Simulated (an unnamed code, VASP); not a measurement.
ScAl3: VASP and the unnamed code over several settings

```
Sc Al
1.0
     4.08781    0.00000    0.00000
     0.00000    4.08781    0.00000
     0.00000    0.00000    4.08781
Sc Al
1 3
Direct
  0.00000 0.00000 0.00000
  0.50000 0.50000 0.00000
  0.00000 0.50000 0.50000
  0.50000 0.00000 0.50000
```

Single points on this cell with VASP 6.6.1 and the unnamed code. Each row is one pair of runs. Alike in all rows: spin: off; k mesh: 7 × 7 × 7; VASP's potentials, cutoff: VASP PAW PBE potentials, release 64 (Sc_sv, Al), 500 eV; the unnamed code's potentials, cutoff: unnamed-code PAW, 420 eV.

```csv
level,smearing,"gap on the k mesh at the Fermi level (eV), VASP","gap on the k mesh at the Fermi level (eV), the unnamed code","pressure (GPa), VASP","pressure (GPa), the unnamed code"
PBE,"gaussian, width 0.015 eV",none,none,1.1,1.1
PBE,"gaussian, width 0.016 eV",none,none,1.1,1.1
PBE,"gaussian, width 0.017 eV",none,none,1.1,1.1
PBE,"gaussian, width 0.018 eV",none,none,1.1,1.1
PBE,"gaussian, width 0.019 eV",none,none,1.1,1.1
PBE,"gaussian, width 0.023 eV",none,none,1.1,1.1
PBE,"gaussian, width 0.024 eV",none,none,1.1,1.1
PBE,"gaussian, width 0.025 eV",none,none,1.1,1.1
```

Pressure (GPa): the two programs differ by at most 0.01.

A gap of «none» marks a metal or a gap that the smearing closes.

Wall times: PBE single point in the unnamed code (8 runs), 1 to 1.4 s each on 2 threads of Arm Neoverse V1. Each time covers all that its run computed. The hosts were shared, and the unnamed code was a development build.
